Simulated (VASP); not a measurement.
# CdSe (Fm-3m) in VASP: further runs

Runs on CdSe. Level: PBEsol. Tasks: single point.

Program: VASP 6.6.1. These are calculated values, not measurements. Logs are shortened: lines on timing, memory, paths and dates and some standing lists are left out, and cuts for length are marked.

## Step 1: The cell of the first run

Symmetry: Fm-3m, No. 225, cubic system. Conventional cell: a = 5.197 Å, b = 5.197 Å, c = 5.197 Å, α = 90.00°, β = 90.00°, γ = 90.00°. Cd (site symmetry m-3m) has 6 Se at 2.60 Å within 3.4 Å. Se (site symmetry m-3m) has 6 Cd at 2.60 Å within 3.4 Å.

## Step 2: Single point, PBEsol, non-collinear spin, zero start, spin-orbit coupling

Input file INCAR:

```
SYSTEM = CdSe
PREC = Accurate
ENCUT = 500
EDIFF = 1E-6
ISMEAR = 0
SIGMA = 0.1
LREAL = .False.
LASPH = .True.
NELM = 200
ALGO = Normal
ISIF = 2
LWAVE = .False.
LCHARG = .False.
MAGMOM = 0 0 0 0 0 0
LORBIT = 11
LSORBIT = .True.
GGA_COMPAT = .False.
LORBMOM = .True.
GGA = PS
NBANDS = 30
```

Input file KPOINTS:

```
Automatic mesh
0
Gamma
  14 14 14
  0 0 0
```

Input file POSCAR:

```
CdSe
1.0
    0.0000000000      2.5986494744      2.5986494744
    2.5986494744      0.0000000000      2.5986494744
    2.5986494744      2.5986494744      0.0000000000
Cd Se
1 1
Direct
    0.0000000000      0.0000000000      0.0000000000
    0.5000000000      0.5000000000      0.5000000000
```

Potentials or basis: VASP PAW PBE potentials, release 64 (Cd, Se).

Run with:

```console
> cat potpaw_PBE.64/Cd/POTCAR potpaw_PBE.64/Se/POTCAR > POTCAR
> mpirun -np 1 vasp_ncl > vasp.out
```

OUTCAR:

```text
SYSTEM = CdSe
   PREC = Accurate
   ENCUT = 500
   EDIFF = 1E-6
   ISMEAR = 0
   LREAL = .False.
   LASPH = .True.
   NELM = 200
   ISIF = 2
   LORBIT = 11
   LSORBIT = .True.
   GGA = PS

 ion  position               nearest neighbor table
   1  0.000  0.000  0.000-   2 2.60   2 2.60   2 2.60   2 2.60   2 2.60   2 2.60
   2  0.500  0.500  0.500-   1 2.60   1 2.60   1 2.60   1 2.60   1 2.60   1 2.60

  LATTYP: Found a face centered cubic cell.
 ALAT       =     5.1972989488

  Lattice vectors:

 A1 = (   0.0000000000,   2.5986494744,   2.5986494744)
 A2 = (   2.5986494744,   0.0000000000,   2.5986494744)
 A3 = (   2.5986494744,   2.5986494744,   0.0000000000)

Analysis of symmetry for initial positions (statically):
=====================================================================
 Subroutine PRICEL returns:
 Original cell was already a primitive cell.

 Routine SETGRP: Setting up the symmetry group for a
 face centered cubic supercell.

 Subroutine GETGRP returns: Found 48 space group operations
 (whereof 48 operations were pure point group operations)
 out of a pool of 48 trial point group operations.

The static configuration has the point symmetry O_h .

Analysis of symmetry for dynamics (positions and initial velocities):
=====================================================================
 Subroutine PRICEL returns:
 Original cell was already a primitive cell.

 Routine SETGRP: Setting up the symmetry group for a
 face centered cubic supercell.

 Subroutine GETGRP returns: Found 48 space group operations
 (whereof 48 operations were pure point group operations)
 out of a pool of 48 trial point group operations.

The dynamic configuration has the point symmetry O_h .

Analysis of structural, dynamic, and magnetic symmetry:
=====================================================================
 Subroutine PRICEL returns:
 Original cell was already a primitive cell.

 Routine SETGRP: Setting up the symmetry group for a
 face centered cubic supercell.

 Subroutine GETGRP returns: Found 48 space group operations
 (whereof 48 operations were pure point group operations)
 out of a pool of 48 trial point group operations.

The overall configuration has the point symmetry O_h .

 Subroutine INISYM returns: Found 48 space group operations
 (whereof 48 operations are pure point group operations),
 and found     1 'primitive' translations

[... 969 lines left out ...]
 -----------------------------------------------------------------------------------
    total drift:                               -0.000000      0.000000      0.000000

  FREE ENERGIE OF THE ION-ELECTRON SYSTEM (eV)
  ---------------------------------------------------
  free  energy   TOTEN  =        -5.2873070264 eV

  energy  without entropy=       -5.2848638376  energy(sigma->0) =       -5.28608543

 orbital moment (x)

 # of ion     p       d       tot
 ----------------------------------------
  1         0.000   0.000   0.000
  2        -0.000  -0.000  -0.000
 ----------------------------------------
            0.000   0.000   0.000

 orbital moment (y)

 # of ion     p       d       tot
 ----------------------------------------
  1        -0.000  -0.000  -0.000
  2        -0.000   0.000  -0.000
 ----------------------------------------
           -0.000  -0.000  -0.000

 orbital moment (z)

 # of ion     p       d       tot
 ----------------------------------------
  1         0.000  -0.000  -0.000
  2         0.000  -0.000  -0.000
 ----------------------------------------
            0.000  -0.000  -0.000

 Spin-Orbit-Coupling matrix elements

 Ion:    1  E_soc:     -0.0610525
 l=   1
     0.0000000    -0.0031802    -0.0031802
    -0.0031802     0.0000000    -0.0031802
    -0.0031802    -0.0031802     0.0000000
 l=   2
     0.0000000    -0.0014203     0.0000000    -0.0014203    -0.0055749
    -0.0014203     0.0000000    -0.0041812    -0.0014203    -0.0013937
     0.0000000    -0.0041812     0.0000000    -0.0041812     0.0000000
    -0.0014203    -0.0014203    -0.0041812     0.0000000    -0.0013937
    -0.0055749    -0.0013937     0.0000000    -0.0013937     0.0000000
 l=   3
     0.0000000     0.0000000     0.0000000     0.0000000     0.0000000     0.0000000     0.0000000
     0.0000000     0.0000000     0.0000000     0.0000000     0.0000000     0.0000000     0.0000000
     0.0000000     0.0000000     0.0000000     0.0000000     0.0000000     0.0000000     0.0000000
     0.0000000     0.0000000     0.0000000     0.0000000     0.0000000     0.0000000     0.0000000
     0.0000000     0.0000000     0.0000000     0.0000000     0.0000000     0.0000000     0.0000000
     0.0000000     0.0000000     0.0000000     0.0000000     0.0000000     0.0000000     0.0000000
     0.0000000     0.0000000     0.0000000     0.0000000     0.0000000     0.0000000     0.0000000

 Ion:    2  E_soc:     -0.0385859
 l=   1
     0.0000000    -0.0064183    -0.0064183
    -0.0064183     0.0000000    -0.0064183
    -0.0064183    -0.0064183     0.0000000
 l=   2
     0.0000000    -0.0000008     0.0000000    -0.0000008    -0.0000119
    -0.0000008     0.0000000    -0.0000089    -0.0000008    -0.0000030
     0.0000000    -0.0000089     0.0000000    -0.0000089     0.0000000
    -0.0000008    -0.0000008    -0.0000089     0.0000000    -0.0000030
    -0.0000119    -0.0000030     0.0000000    -0.0000030     0.0000000
 l=   3
     0.0000000     0.0000000     0.0000000     0.0000000     0.0000000     0.0000000     0.0000000
     0.0000000     0.0000000     0.0000000     0.0000000     0.0000000     0.0000000     0.0000000
     0.0000000     0.0000000     0.0000000     0.0000000     0.0000000     0.0000000     0.0000000
     0.0000000     0.0000000     0.0000000     0.0000000     0.0000000     0.0000000     0.0000000
     0.0000000     0.0000000     0.0000000     0.0000000     0.0000000     0.0000000     0.0000000
     0.0000000     0.0000000     0.0000000     0.0000000     0.0000000     0.0000000     0.0000000
     0.0000000     0.0000000     0.0000000     0.0000000     0.0000000     0.0000000     0.0000000

 total charge

# of ion       s       p       d       tot
------------------------------------------
    1        0.469   0.408   9.589  10.467
    2        1.463   2.494   0.052   4.010
--------------------------------------------------
tot          1.933   2.902   9.642  14.477

 magnetization (x)

# of ion       s       p       d       tot
------------------------------------------
    1       -0.000  -0.000   0.000   0.000
    2        0.000   0.000   0.000   0.000
--------------------------------------------------
tot         -0.000   0.000   0.000   0.000

 magnetization (y)

# of ion       s       p       d       tot
------------------------------------------
    1        0.000   0.000   0.000   0.000
    2        0.000  -0.000   0.000  -0.000
--------------------------------------------------
tot          0.000  -0.000   0.000   0.000

 magnetization (z)

# of ion       s       p       d       tot
------------------------------------------
    1        0.000   0.000   0.000   0.000
    2        0.000  -0.000   0.000  -0.000
--------------------------------------------------
tot          0.000  -0.000   0.000  -0.000
```

OSZICAR:

```text
N       E                     dE             d eps       ncg     rms          rms(c)
DAV:   1     0.133680227477E+03    0.13368E+03   -0.88362E+03  6368   0.113E+03
DAV:   2     0.416170211231E+00   -0.13326E+03   -0.12633E+03  6882   0.306E+02
DAV:   3    -0.567632224291E+01   -0.60925E+01   -0.60543E+01  7526   0.687E+01
DAV:   4    -0.570497468356E+01   -0.28652E-01   -0.28641E-01  7000   0.454E+00
DAV:   5    -0.570505413785E+01   -0.79454E-04   -0.79453E-04  7280   0.228E-01    0.112E+01
DAV:   6    -0.531752569874E+01    0.38753E+00   -0.53660E-01  7812   0.133E+01    0.834E+00
DAV:   7    -0.528964934424E+01    0.27876E-01   -0.24718E-01  6974   0.391E+00    0.322E+00
DAV:   8    -0.528785537153E+01    0.17940E-02   -0.33764E-02  6936   0.273E+00    0.617E-01
DAV:   9    -0.528738493260E+01    0.47044E-03   -0.14467E-03  7072   0.597E-01    0.241E-01
DAV:  10    -0.528732292780E+01    0.62005E-04   -0.57704E-04  7154   0.365E-01    0.471E-02
DAV:  11    -0.528730489853E+01    0.18029E-04   -0.11314E-04  6964   0.192E-01    0.207E-02
DAV:  12    -0.528730754264E+01   -0.26441E-05   -0.12534E-05  6972   0.300E-02    0.558E-03
DAV:  13    -0.528730702638E+01    0.51625E-06   -0.78079E-07  4582   0.150E-02
   1 F= -.52873070E+01 E0= -.52860854E+01  d E =-.244319E-02  mag=    -0.0000    -0.0000     0.0000
```

stdout:

```text
POSCAR found type information on POSCAR CdSe
 POSCAR found :  2 types and       2 ions
 scaLAPACK will be used
 -----------------------------------------------------------------------------
|                                                                             |
|                                                                             |
|     You enforced a specific xc type in the INCAR file but a different       |
|     I HOPE YOU KNOW WHAT YOU ARE DOING!                                     |
|                                                                             |
 -----------------------------------------------------------------------------

 LDA part: xc-table for (Slater+PW92), standard interpolation
 POSCAR, INCAR and KPOINTS ok, starting setup
 FFT: planning ... GRIDC
 FFT: planning ... GRID_SOFT
 FFT: planning ... GRID
 WAVECAR not read
 entering main loop
```

It took 4.5 min on 1 thread of Oxide Virtual Turin-like, shared host; peak memory 0.31 GiB.

What came out:

```
Free energy                                           : -5.2873 eV
Pressure                                              : 31.4 GPa
Net moment                                            : 0.00 μB per cell
Valence electrons inside the program's atomic spheres : Cd 10.47; Se 4.01
```

Moments on the atoms (μB; x, y, z):
```
Cd  0.00 0.00 0.00
Se  0.00 0.00 0.00
```

Caveat: the cell stands under pressure; the PAW data sets were made with another functional, which shifts forces and pressure a little.

## Step 3: Single point, PBEsol, non-collinear spin, zero start, spin-orbit coupling

Input file INCAR:

```
ALGO = Normal ; EDIFF = 1E-6
ENCUT = 500 ; GGA = PS
GGA_COMPAT = False ; ISIF = 2
ISMEAR = 0 ; LASPH = True
LCHARG = False ; LORBIT = 11
LORBMOM = True ; LREAL = False
LSORBIT = True ; LWAVE = False
MAGMOM = 0 0 0 0 0 0 ; NBANDS = 30
NELM = 200 ; PREC = Accurate
SIGMA = 0.1
```

Input file KPOINTS:

```
k-points
0
Gamma
  14 14 14
```

POSCAR is that of step 2.

Potentials or basis: VASP PAW PBE potentials, release 64 (Cd, Se).

Run with:

```console
> cat potpaw_PBE.64/Cd/POTCAR potpaw_PBE.64/Se/POTCAR > POTCAR
> mpirun -np 1 vasp_ncl > vasp.out
```

It took 4.6 min on 1 thread of Oxide Virtual Turin-like, shared host; peak memory 0.31 GiB.

Results (log left out):

| Item | Value |
| --- | --- |
| Free energy | -5.2873 eV |
| Pressure | 31.4 GPa |
| Net moment | 0.00 μB per cell |
| Valence electrons inside the program's atomic spheres | Cd 10.47; Se 4.01 |

Moments on the atoms (μB; x, y, z):
```
Cd  0.00 0.00 0.00
Se  0.00 0.00 0.00
```

Caveat: the cell stands under pressure; the PAW data sets were made with another functional, which shifts forces and pressure a little.
